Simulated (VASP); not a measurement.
# MnS (F-43m) in VASP: a series of runs

Runs on MnS. Level: PBE. Tasks: electric field gradients.

Everything below comes from runs of VASP 6.6.1. Logs are shortened: lines on timing, memory, paths and dates and some standing lists are left out, and cuts for length are marked.

## Step 1: The cell of the first run

The structure is cubic, space group F-43m (No. 216). Conventional cell: a = 5.646 Å, b = 5.646 Å, c = 5.646 Å, α = 90.00°, β = 90.00°, γ = 90.00°. Within 3.2 Å of Mn (site symmetry -43m) lie 4 S at 2.44 Å. Within 3.2 Å of S (site symmetry -43m) lie 4 Mn at 2.44 Å.

## Step 2: Electric field gradients, PBE, collinear spin, ferromagnetic start (volume scaled by 1.025)

INCAR reads:

```
SYSTEM = MnS
ALGO = Normal ; EDIFF = 1E-8
ENCUT = 520 ; GGA = PE
ISIF = 2 ; ISMEAR = -1
ISPIN = 2 ; LASPH = .True.
LCHARG = .False. ; LEFG = .True.
LMAXMIX = 4 ; LORBIT = 11
LREAL = .False. ; LWAVE = .False.
MAGMOM = 4 0 ; NBANDS = 20
NELM = 150 ; PREC = Accurate
SIGMA = 0.05
```

KPOINTS reads:

```
k-points
0
Gamma
  10 10 10
  0 0 0
```

POSCAR reads:

```
MnS
1.0
    0.0000000000      2.8231415453      2.8231415453
    2.8231415453      0.0000000000      2.8231415453
    2.8231415453      2.8231415453      0.0000000000
Mn S
1 1
Direct
    0.0000000000      0.0000000000      0.0000000000
    0.7500000000      0.7500000000      0.7500000000
```

Potentials or basis: VASP PAW PBE potentials, release 64 (Mn_pv, S).

Run with:

```sh
cat potpaw_PBE.64/Mn_pv/POTCAR potpaw_PBE.64/S/POTCAR > POTCAR
mpirun -np 1 vasp_std > vasp.out
```

OUTCAR:

```text
SYSTEM = MnS
   EDIFF = 1E-8
   ENCUT = 520
   GGA = PE
   ISIF = 2
   ISMEAR = -1
   ISPIN = 2
   LASPH = .True.
   LORBIT = 11
   LREAL = .False.
   NELM = 150
   PREC = Accurate

 ion  position               nearest neighbor table
   1  0.000  0.000  0.000-   2 2.44   2 2.44   2 2.44   2 2.44
   2  0.750  0.750  0.750-   1 2.44   1 2.44   1 2.44   1 2.44

  LATTYP: Found a face centered cubic cell.
 ALAT       =     5.6462830906

  Lattice vectors:

 A1 = (   0.0000000000,   2.8231415453,   2.8231415453)
 A2 = (   2.8231415453,   0.0000000000,   2.8231415453)
 A3 = (   2.8231415453,   2.8231415453,   0.0000000000)

Analysis of symmetry for initial positions (statically):
=====================================================================
 Subroutine PRICEL returns:
 Original cell was already a primitive cell.

 Routine SETGRP: Setting up the symmetry group for a
 face centered cubic supercell.

 Subroutine GETGRP returns: Found 24 space group operations
 (whereof 24 operations were pure point group operations)
 out of a pool of 48 trial point group operations.

The static configuration has the point symmetry T_d .

Analysis of symmetry for dynamics (positions and initial velocities):
=====================================================================
 Subroutine PRICEL returns:
 Original cell was already a primitive cell.

 Routine SETGRP: Setting up the symmetry group for a
 face centered cubic supercell.

 Subroutine GETGRP returns: Found 24 space group operations
 (whereof 24 operations were pure point group operations)
 out of a pool of 48 trial point group operations.

The dynamic configuration has the point symmetry T_d .

Analysis of structural, dynamic, and magnetic symmetry:
=====================================================================
 Subroutine PRICEL returns:
 Original cell was already a primitive cell.

 Routine SETGRP: Setting up the symmetry group for a
 face centered cubic supercell.

 Subroutine GETGRP returns: Found 24 space group operations
 (whereof 24 operations were pure point group operations)
 out of a pool of 48 trial point group operations.

The overall configuration has the point symmetry T_d .

 Subroutine INISYM returns: Found 24 space group operations
 (whereof 24 operations are pure point group operations),
[... 155 lines left out ...]
      1     -46.4828      1.00000
      2     -46.4828      1.00000
      3     -46.4828      1.00000
      4      -9.4746      1.00000
      5      -0.5022      1.00000
      6      -0.5022      1.00000
[... 541 lines left out ...]
     19      18.4071      0.00000
     20      19.0486      0.00000

 [... further k-points ...]

 spin component 2

 k-point     1 :       0.0000    0.0000    0.0000
  band No.  band energies     occupation
      1     -41.8577      1.00000
      2     -41.8577      1.00000
      3     -41.8577      1.00000
      4      -9.1708      1.00000
      5       1.0819      1.00000
      6       1.0819      1.00000
[... 541 lines left out ...]
     19      19.2062      0.00000
     20      19.8097      0.00000

 [... further k-points ...]
[... 5 lines left out ...]
  --------------------------------------------------------------------------------------
  -------------------------------------------------------------------------------------
  Total       -0.0480000     -0.0480000     -0.0480000      0.0000000      0.0000000      0.0000000
  in kB       -1.7089293     -1.7089293     -1.7089293      0.0000000      0.0000000      0.0000000
  external PRESSURE =      -1.7089293 kB  Pullay stress =       0.0000000 kB

 VOLUME and BASIS-vectors are now :
 -----------------------------------------------------------------------------
  energy-cutoff  :      520.00
  volume of cell :       45.00
      direct lattice vectors                 reciprocal lattice vectors
     0.000000000  2.823141545  2.823141545    -0.177107663  0.177107663  0.177107663
     2.823141545  0.000000000  2.823141545     0.177107663 -0.177107663  0.177107663
     2.823141545  2.823141545  0.000000000     0.177107663  0.177107663 -0.177107663

 POSITION                                       TOTAL-FORCE (eV/Angst)
 -----------------------------------------------------------------------------------
      0.00000      0.00000      0.00000         0.000000      0.000000      0.000000
      4.23471      4.23471      4.23471        -0.000000     -0.000000     -0.000000
 -----------------------------------------------------------------------------------
    total drift:                                0.000001      0.000001      0.000001

  FREE ENERGIE OF THE ION-ELECTRON SYSTEM (eV)
  ---------------------------------------------------
  free  energy   TOTEN  =       -14.0879783573 eV

  energy  without entropy=      -14.0831551696  energy(sigma->0) =      -14.08556676

 Electric field gradients (V/A^2)
---------------------------------------------------------------------
 ion       V_xx      V_yy      V_zz      V_xy      V_xz      V_yz
---------------------------------------------------------------------
   1      -0.000     0.000     0.000     0.003     0.003     0.003
   2      -0.000    -0.000    -0.000    -0.000    -0.000    -0.000
---------------------------------------------------------------------

 Electric field gradients after diagonalization (V/A^2)
 (convention: |V_zz| > |V_xx| > |V_yy|)
----------------------------------------------------------------------
 ion       V_xx      V_yy      V_zz     asymmetry (V_yy - V_xx)/ V_zz
----------------------------------------------------------------------
   1      -0.003    -0.003     0.007       0.000
   2       0.000     0.000    -0.001       0.000
----------------------------------------------------------------------

           NMR quadrupolar parameters

 Cq : quadrupolar parameter    Cq=e*Q*V_zz/h
 eta: asymmetry parameters     (V_yy - V_xx)/ V_zz
 Q  : nuclear electric quadrupole moment in mb (millibarn)
----------------------------------------------------------------------
 ion       Cq(MHz)       eta       Q (mb)
----------------------------------------------------------------------
   1       0.000       0.000       1.000
   2      -0.000       0.000       1.000
----------------------------------------------------------------------

 total charge

# of ion       s       p       d       tot
------------------------------------------
    1        0.256   6.203   4.893  11.352
    2        1.314   2.442   0.000   3.757
--------------------------------------------------
tot          1.571   8.645   4.893  15.109

 magnetization (x)

# of ion       s       p       d       tot
------------------------------------------
    1        0.049   0.064   4.246   4.359
    2        0.012   0.077   0.000   0.089
--------------------------------------------------
tot          0.061   0.141   4.246   4.448
```

OSZICAR:

```text
N       E                     dE             d eps       ncg     rms          rms(c)
DAV:   1     0.152023064063E+03    0.15202E+03   -0.10054E+04  3800   0.928E+02
DAV:   2    -0.688611769807E+01   -0.15891E+03   -0.15006E+03  3944   0.272E+02
DAV:   3    -0.151446953973E+02   -0.82586E+01   -0.81654E+01  4380   0.675E+01
[... 10 lines left out ...]
DAV:  14    -0.140879760701E+02   -0.28218E-04   -0.30917E-05  4016   0.347E-02    0.140E-02
DAV:  15    -0.140879776060E+02   -0.15360E-05   -0.15673E-06  4332   0.101E-02    0.461E-03
DAV:  16    -0.140879781405E+02   -0.53450E-06   -0.30322E-07  4088   0.296E-03    0.225E-03
DAV:  17    -0.140879783348E+02   -0.19422E-06   -0.31962E-07  4068   0.272E-03    0.145E-03
DAV:  18    -0.140879783605E+02   -0.25741E-07   -0.68145E-09  3808   0.630E-04    0.245E-04
DAV:  19    -0.140879783573E+02    0.32423E-08   -0.47722E-10  2312   0.162E-04
   1 F= -.14087978E+02 E0= -.14085567E+02  d E =-.482319E-02  mag=     4.9554
```

It took 88 s on 1 thread of Intel Xeon 6975P-C, shared host; peak memory 0.22 GiB.

What came out:

```yaml
Free_energy: -14.0880 eV
Pressure: -0.2 GPa
Net_moment: 4.96 μB per cell
Site_moments: Mn +4.36; S +0.09 μB
Valence_electrons_inside_the_program's_atomic_spheres: Mn 11.35; S 3.76
```

Levels at points of the mesh, in eV from the Fermi level:
Spin up:
```tsv
k point	band 8	band 9	band 10	band 11	band 12	band 13	band 14	band 15	band 16	band 17
(0.00, 0.00, 0.00)	-3.22	-3.22	0.14	0.14	0.14	0.85	5.78	5.78	5.78	10.56
(0.50, 0.00, 0.00)	-3.12	-3.12	-2.92	-0.84	-0.84	2.85	6.21	6.21	6.71	10.80
(0.50, 0.50, 0.00)	-3.21	-3.02	-2.74	-2.18	-2.18	2.70	4.24	8.89	10.49	10.49
```
Spin down:
| k point | band 4 | band 5 | band 6 | band 7 | band 8 | band 9 | band 10 | band 11 |
| --- | --- | --- | --- | --- | --- | --- | --- | --- |
| (0.00, 0.00, 0.00) | -13.49 | -3.24 | -3.24 | -3.24 | 0.84 | 0.84 | 1.88 | 2.95 |
| (0.50, 0.00, 0.00) | -12.89 | -5.05 | -3.17 | -3.17 | 0.90 | 0.97 | 0.97 | 2.02 |
| (0.50, 0.50, 0.00) | -12.69 | -4.97 | -3.28 | -3.28 | 0.06 | 0.86 | 1.26 | 1.31 |

Caveat: without QUAD_EFG the Cq values of the log hold for a quadrupole moment of 1 mb, not for the nuclei; a cell with one magnetic atom can't hold antiferromagnetic order, which such compounds often take; semilocal functionals often make such compounds metallic where correlation or magnetic order opens a gap, which also shifts bond lengths.

## Step 3: Electric field gradients, PBE, collinear spin, ferromagnetic start (volume scaled by 1.05)

INCAR reads:

```
SYSTEM = MnS
ALGO = Normal ; EDIFF = 1E-8
ENCUT = 520 ; GGA = PE
ISIF = 2 ; ISMEAR = -1
ISPIN = 2 ; LASPH = .TRUE.
LCHARG = .FALSE. ; LEFG = .TRUE.
LMAXMIX = 4 ; LORBIT = 11
LREAL = .FALSE. ; LWAVE = .FALSE.
MAGMOM = 4 0 ; NBANDS = 20
NELM = 150 ; PREC = Accurate
SIGMA = 0.05
```

KPOINTS reads:

```
k-points
0
G
  10 10 10
  0 0 0
```

POSCAR reads:

```
MnS
1.0
    0.0000000000      2.8459097991      2.8459097991
    2.8459097991      0.0000000000      2.8459097991
    2.8459097991      2.8459097991      0.0000000000
Mn S
1 1
Direct
    0.0000000000      0.0000000000      0.0000000000
    0.7500000000      0.7500000000      0.7500000000
```

Potentials or basis: VASP PAW PBE potentials, release 64 (Mn_pv, S).

Run with:

```sh
cat potpaw_PBE.64/Mn_pv/POTCAR potpaw_PBE.64/S/POTCAR > POTCAR
mpirun -np 1 vasp_std > vasp.out
```

OUTCAR:

```text
SYSTEM = MnS
   EDIFF = 1E-8
   ENCUT = 520
   GGA = PE
   ISIF = 2
   ISMEAR = -1
   ISPIN = 2
   LASPH = .TRUE.
   LORBIT = 11
   LREAL = .FALSE.
   NELM = 150
   PREC = Accurate

 ion  position               nearest neighbor table
   1  0.000  0.000  0.000-   2 2.46   2 2.46   2 2.46   2 2.46
   2  0.750  0.750  0.750-   1 2.46   1 2.46   1 2.46   1 2.46

  LATTYP: Found a face centered cubic cell.
 ALAT       =     5.6918195982

  Lattice vectors:

 A1 = (   0.0000000000,   2.8459097991,   2.8459097991)
 A2 = (   2.8459097991,   0.0000000000,   2.8459097991)
 A3 = (   2.8459097991,   2.8459097991,   0.0000000000)

Analysis of symmetry for initial positions (statically):
=====================================================================
 Subroutine PRICEL returns:
 Original cell was already a primitive cell.

 Routine SETGRP: Setting up the symmetry group for a
 face centered cubic supercell.

 Subroutine GETGRP returns: Found 24 space group operations
 (whereof 24 operations were pure point group operations)
 out of a pool of 48 trial point group operations.

The static configuration has the point symmetry T_d .

Analysis of symmetry for dynamics (positions and initial velocities):
=====================================================================
 Subroutine PRICEL returns:
 Original cell was already a primitive cell.

 Routine SETGRP: Setting up the symmetry group for a
 face centered cubic supercell.

 Subroutine GETGRP returns: Found 24 space group operations
 (whereof 24 operations were pure point group operations)
 out of a pool of 48 trial point group operations.
[... 1287 lines left out ...]
  -------------------------------------------------------------------------------------
  Total       -0.3900033     -0.3900033     -0.3900033      0.0000000     -0.0000000      0.0000000
  in kB      -13.5545605    -13.5545605    -13.5545605      0.0000000     -0.0000000      0.0000000
  external PRESSURE =     -13.5545605 kB  Pullay stress =       0.0000000 kB

 VOLUME and BASIS-vectors are now :
 -----------------------------------------------------------------------------
  energy-cutoff  :      520.00
  volume of cell :       46.10
      direct lattice vectors                 reciprocal lattice vectors
     0.000000000  2.845909799  2.845909799    -0.175690740  0.175690740  0.175690740
     2.845909799  0.000000000  2.845909799     0.175690740 -0.175690740  0.175690740
     2.845909799  2.845909799  0.000000000     0.175690740  0.175690740 -0.175690740

 POSITION                                       TOTAL-FORCE (eV/Angst)
 -----------------------------------------------------------------------------------
      0.00000      0.00000      0.00000         0.000000      0.000000      0.000000
      4.26886      4.26886      4.26886        -0.000000     -0.000000     -0.000000
 -----------------------------------------------------------------------------------
    total drift:                                0.000001      0.000001      0.000001

  FREE ENERGIE OF THE ION-ELECTRON SYSTEM (eV)
  ---------------------------------------------------
  free  energy   TOTEN  =       -14.0830282412 eV

  energy  without entropy=      -14.0801798470  energy(sigma->0) =      -14.08160404

 Electric field gradients (V/A^2)
---------------------------------------------------------------------
 ion       V_xx      V_yy      V_zz      V_xy      V_xz      V_yz
---------------------------------------------------------------------
   1       0.000    -0.000    -0.000     0.002     0.002     0.002
   2       0.000    -0.000    -0.000    -0.000    -0.000    -0.000
---------------------------------------------------------------------

 Electric field gradients after diagonalization (V/A^2)
 (convention: |V_zz| > |V_xx| > |V_yy|)
----------------------------------------------------------------------
 ion       V_xx      V_yy      V_zz     asymmetry (V_yy - V_xx)/ V_zz
----------------------------------------------------------------------
   1      -0.002    -0.002     0.004       0.000
   2       0.000     0.000    -0.001       0.000
----------------------------------------------------------------------

           NMR quadrupolar parameters

 Cq : quadrupolar parameter    Cq=e*Q*V_zz/h
 eta: asymmetry parameters     (V_yy - V_xx)/ V_zz
 Q  : nuclear electric quadrupole moment in mb (millibarn)
----------------------------------------------------------------------
 ion       Cq(MHz)       eta       Q (mb)
----------------------------------------------------------------------
   1       0.000       0.000       1.000
   2      -0.000       0.000       1.000
----------------------------------------------------------------------

 total charge

# of ion       s       p       d       tot
------------------------------------------
    1        0.252   6.194   4.886  11.331
    2        1.314   2.435   0.000   3.749
--------------------------------------------------
tot          1.566   8.628   4.886  15.080

 magnetization (x)

# of ion       s       p       d       tot
------------------------------------------
    1        0.049   0.061   4.273   4.384
    2        0.012   0.078   0.000   0.090
--------------------------------------------------
tot          0.061   0.139   4.273   4.473
```

OSZICAR:

```text
N       E                     dE             d eps       ncg     rms          rms(c)
DAV:   1     0.151014410736E+03    0.15101E+03   -0.10079E+04  3824   0.922E+02
DAV:   2    -0.675529922562E+01   -0.15777E+03   -0.14855E+03  3932   0.269E+02
DAV:   3    -0.151288390934E+02   -0.83735E+01   -0.82834E+01  4372   0.678E+01
DAV:   4    -0.152439056529E+02   -0.11507E+00   -0.11499E+00  4252   0.820E+00
[... 10 lines left out ...]
DAV:  15    -0.140830274147E+02   -0.14095E-05   -0.20422E-06  4296   0.966E-03    0.365E-03
DAV:  16    -0.140830282315E+02   -0.81686E-06   -0.90195E-07  4012   0.460E-03    0.351E-03
DAV:  17    -0.140830282470E+02   -0.15414E-07   -0.59889E-08  4336   0.183E-03    0.704E-04
DAV:  18    -0.140830282352E+02    0.11752E-07   -0.16101E-09  3004   0.362E-04    0.218E-04
DAV:  19    -0.140830282412E+02   -0.60036E-08   -0.90196E-10  2784   0.187E-04
   1 F= -.14083028E+02 E0= -.14081604E+02  d E =-.284839E-02  mag=     4.9814
```

stdout:

```text
POSCAR found type information on POSCAR MnS
 POSCAR found :  2 types and       2 ions
 scaLAPACK will be used
 LDA part: xc-table for (Slater+PW92), standard interpolation
 POSCAR, INCAR and KPOINTS ok, starting setup
 FFT: planning ... GRIDC
 FFT: planning ... GRID_SOFT
 FFT: planning ... GRID
 WAVECAR not read
 entering main loop
ion   1

ion   2
```

Run time: 95 s. Hardware: 1 thread of Intel Xeon 6975P-C, shared host; peak memory 0.22 GiB.

Results:

```yaml
Free_energy: -14.0830 eV
Pressure: -1.4 GPa
Net_moment: 4.98 μB per cell
Site_moments: Mn +4.38; S +0.09 μB
Valence_electrons_inside_the_program's_atomic_spheres: Mn 11.33; S 3.75
```

Levels at points of the mesh, in eV from the Fermi level:
Spin up:
```csv
k point,band 10,band 11,band 12,band 13,band 14,band 15
"(0.00, 0.00, 0.00)",0.05,0.05,0.05,0.75,5.73,5.73
"(0.50, 0.00, 0.00)",-2.96,-0.89,-0.89,2.75,6.15,6.15
"(0.50, 0.50, 0.00)",-2.77,-2.20,-2.20,2.66,4.17,8.70
```
Spin down:
```
           k point  band 3  band 4  band 5  band 6  band 7  band 8  band 9  band 10  band 11  band 12
(0.00, 0.00, 0.00)  -46.19  -13.39   -3.17   -3.17   -3.17    0.85    0.85     1.80     2.87     2.87
(0.50, 0.00, 0.00)  -46.19  -12.81   -4.95   -3.11   -3.11    0.91    0.97     0.97     1.98     1.98
(0.50, 0.50, 0.00)  -46.19  -12.63   -4.87   -3.23   -3.23    0.12    0.86     1.24     1.31     1.31
```

Caveat: without QUAD_EFG the Cq values of the log hold for a quadrupole moment of 1 mb, not for the nuclei; a cell with one magnetic atom can't hold antiferromagnetic order, which such compounds often take; semilocal functionals often make such compounds metallic where correlation or magnetic order opens a gap, which also shifts bond lengths.
